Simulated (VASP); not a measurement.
Here is a VASP 6.6.1 calculation.

The input INCAR:

```
ALGO     = Normal         # electronic algorithm
DIPOL    = 0.5 0.5 0.398
EDIFF    = 1E-6           # SCF threshold, eV
ENCUT    = 410            # plane-wave cutoff, eV
GGA      = PE             # functional
GGA_COMPAT= False        
IDIPOL   = 3            
ISIF     = 2              # what is computed and relaxed
ISMEAR   = 0              # smearing method
IVDW     = 12             # dispersion correction
LASPH    = True           # aspherical terms in the spheres
LCHARG   = False          # write CHGCAR
LDIPOL   = True         
LREAL    = False          # projectors in reciprocal space
LWAVE    = False          # write WAVECAR
NBANDS   = 26             # bands
NELM     = 120            # most SCF steps
NELMDL   = -8           
PREC     = Accurate       # precision mode
SIGMA    = 0.1            # smearing width, eV
```

Contents of KPOINTS:

```
k-points
0
Gamma
  9 9 1
```

The input POSCAR:

```
SiGe
1.0
    3.9206516688      0.0000000000      0.0000000000
   -1.9603258344      3.3953839446      0.0000000000
    0.0000000000      0.0000000000     18.6760188852
Si Ge
2 2
Direct
    0.3333333333      0.6666666667      0.2724354411
    1.3333333333     -0.3333333333      0.5555798026
    0.6666666667      0.3333333333      0.2409507094
    1.0000000000      0.0000000000      0.5240950709
```

Potentials or basis: VASP PAW PBE potentials, release 64 (Si, Ge_d).

The run is started by

```bash
$ cat potpaw_PBE.64/Si/POTCAR potpaw_PBE.64/Ge_d/POTCAR > POTCAR
$ mpirun -np 1 vasp_std > vasp.out
```

Task: Estimate the dispersion energy per atom.

Result: -0.200 eV.

Task: What does it give for the largest force?

Result: 0.071 eV/Å.

Task: Estimate the band gap on the k mesh.

Result: Zero (filled and empty bands touch).

Forces in eV/Å, atoms in the order of the input:
```
Si   0.000  0.000  0.071
Si   0.000  0.000 -0.043
Ge   0.000  0.000  0.035
Ge   0.000  0.000 -0.063
```

Caveat: the cell differs from its parent crystal (layers slid over each other).

Run time: the PBE+D3(BJ) single point behind this (4 atoms in its input) took 1.8 min of wall time on one MPI rank of Intel Xeon 8481C. The host was shared with other jobs.
